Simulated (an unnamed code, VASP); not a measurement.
# One calculation of GaAs, two programs

```
Ga As
1.0
     2.69904    0.00000    0.00000
     0.00000    5.55834    0.00000
     0.00000    0.00000    2.74438
Ga As
1 1
Direct
  0.00000 0.50000 0.82477
  0.00000 0.00000 0.82523
```

Change from the starting cell: strain +0.0200 x Voigt [0, 1, 0, 0, 0, 0], atoms carried along.

Alike in both runs: task single point; functional PBE; k mesh 22 × 12 × 22; occupations gaussian, width 0.15 eV; no spin polarisation.

|  | VASP | unnamed code |
| --- | --- | --- |
| version | VASP 6.6.1 | unnamed code |
| potentials or method | VASP PAW PBE potentials, release 64 (Ga_d, As), cutoff 520 eV | scalar-relativistic, plane waves, PAW |
| valence electrons in the cell | 18 | 28 |

```tsv
	VASP	unnamed code	unnamed code less VASP
gap on the k mesh at the Fermi level (eV)	none	none	-
pressure (GPa)	-0.9	-1.1	-0.13
traceless stress, the component that is largest in VASP (GPa)	1.98	1.96	-0.020
```

A gap of «none» marks a metal or a gap that the smearing closes. With one functional, cell and mesh, what is left measures potentials, basis and numerics. VASP's potentials hold 18 valence electrons a cell and the unnamed code's 28, so a difference there can come from the potentials and not from the codes.

Run times:

|  | VASP | unnamed code |
| --- | --- | --- |
| wall time | not given | 24 s |
| run on | 1 core | 1 thread |
| processor | Intel Xeon 6975P-C (Granite Rapids) | AMD EPYC 9R45 (Zen 5) |
| launch command | `mpirun -np 1 vasp_std > vasp.out` | `dft run input.yaml --threads 1 --pin off --max-ram 2560MiB --backend cpu --events-out ev --progress --plain --runs-dir out` |

Each time is that of a single run on a host shared with other jobs, which can slow it. A time includes anything else that the run computed. The unnamed code was a development build.
